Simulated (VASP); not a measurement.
## Mg3Sn2N2: relaxation of cell and atoms with PBE

Crystal: Mg3Sn2N2.

```
Mg Sn N
1.0
    -2.33718    3.11990    4.24147
     2.33718   -3.11990    4.24147
     2.33718    3.11990   -4.24147
Mg Sn N
3 2 2
Cartesian
  0.0000 0.0000 0.8956
  0.0000 0.0000 7.5873
  0.0000 0.0000 4.2415
  2.3372 0.0000 0.0000
  0.0000 3.1199 0.0000
  0.0000 3.1199 2.4283
  2.3372 0.0000 1.8132
```

The cell was generated, and may not be a known phase.

- Program: VASP 6.6.1
- Task: relaxation of cell and atoms
- Functional: PBE
- Potentials or basis: VASP PAW PBE potentials, release 64 (Mg, Sn_d, N)
- Cutoff: 600 eV
- k mesh: 4 × 4 × 4
- Occupations: gaussian, width 0.2 eV
- Spin: no spin polarisation
- Dipole correction: no
- Further INCAR settings: ALGO = Normal; EDIFF = 1e-06; IBRION = 2; EDIFFG = -0.08; NSW = 36; ISIF = 3

* Relaxed volume: 18.00 Å³/atom
* Relaxed cell: a = 6.074 Å, b = 6.074 Å, c = 6.074 Å, α = 130.76°, β = 130.59°, γ = 72.32°
* Space group after relaxing (to 0.1 Å): I4/mmm (No. 139)
* Energy gained by relaxing: 1373.6 meV/atom
* Ionic steps: 17
* Pressure after relaxing: -0.1 GPa
* Largest force after relaxing: 0.029 eV/Å
* Band gap on the k mesh: zero (bands 22 and 23 overlap by 1.00 eV)

Forces in eV/Å, atoms in the order of the input:
```
Mg   0.000  0.000  0.029
Mg   0.000  0.000 -0.029
Mg   0.000  0.000  0.000
Sn   0.000  0.000  0.000
Sn   0.000  0.000  0.000
N    0.000  0.000 -0.011
N    0.000  0.000  0.011
```

Stress tensor (GPa, compression positive):
```
-0.32  0.00  0.00
 0.00 -0.54  0.00
 0.00  0.00  0.43
```

Step by step:
```
step  energy change (eV)  largest force (eV/Å)  pressure (GPa)  volume (Å³)
   1              0.0000               13.2473           32.63       123.71
   2             -5.6645                0.4198          -11.63       196.05
   3             -7.8984                1.2000           -5.95       158.12
   4             -7.9258                1.3038           -5.35       156.52
   5             -7.9431                1.5745           -3.90       153.04
   6             -8.4401                1.2467           -2.02       143.68
   7             -8.6907                0.9061            2.25       132.26
   8             -9.0268                0.7911            1.25       129.95
   9             -9.3667                0.6442            1.62       124.75
  10             -9.3677                0.6275            2.04       123.88
  11             -9.5312                0.2551           -0.92       127.76
  12             -9.5424                0.3180           -1.71       129.17
  13             -9.5858                0.3095           -0.28       126.19
  14             -9.5893                0.3049            0.29       125.14
  15             -9.6020                0.1871            0.25       125.21
  16             -9.6077                0.0398            0.23       125.28
  17             -9.6155                0.0292           -0.14       126.01
```

Final structure:
```yaml
crystal:
  lattice:
    - [-2.53038, 2.53852, 4.90420]
    - [2.53038, -2.53852, 4.90420]
    - [2.53038, 2.53852, -4.90420]
  atoms:
    - { symbol: Mg, position: [0.20746, 0.20746, 0.00000] }
    - { symbol: Mg, position: [0.79254, 0.79254, 0.00000] }
    - { symbol: Mg, position: [0.50000, 0.50000, 0.00000] }
    - { symbol: Sn, position: [0.00000, 0.50000, 0.50000] }
    - { symbol: Sn, position: [0.50000, 0.00000, 0.50000] }
    - { symbol: N, position: [0.75065, 0.25065, 0.50000] }
    - { symbol: N, position: [0.24935, 0.74935, 0.50000] }
```

Levels at points of the mesh, in eV from the Fermi level:
```csv
k point,band 20,band 21,band 22,band 23,band 24,band 25
"(0.00, 0.00, 0.00)",-1.63,-1.60,0.10,0.59,0.89,0.93
"(0.50, 0.00, 0.00)",-1.89,-0.84,-0.79,-0.43,-0.01,1.64
"(0.00, 0.50, 0.00)",-1.92,-0.87,-0.76,-0.45,-0.04,1.64
"(0.50, 0.50, 0.00)",-1.26,-1.01,0.08,1.48,1.53,2.98
"(0.50, 0.50, 0.50)",-1.26,-1.08,-0.80,-0.80,-0.52,2.00
```

Wall time 13 min on 1 thread of Intel(R) Xeon(R) Platinum 8488C (Sapphire Rapids) (shared host), peak memory 0.39 GiB.

Caveat: the k points lie up to 0.35 Å⁻¹ apart in the final cell, too coarse for converged energies and pressures of a metal; spin-orbit coupling is left out, which moves the levels of the heavy elements.
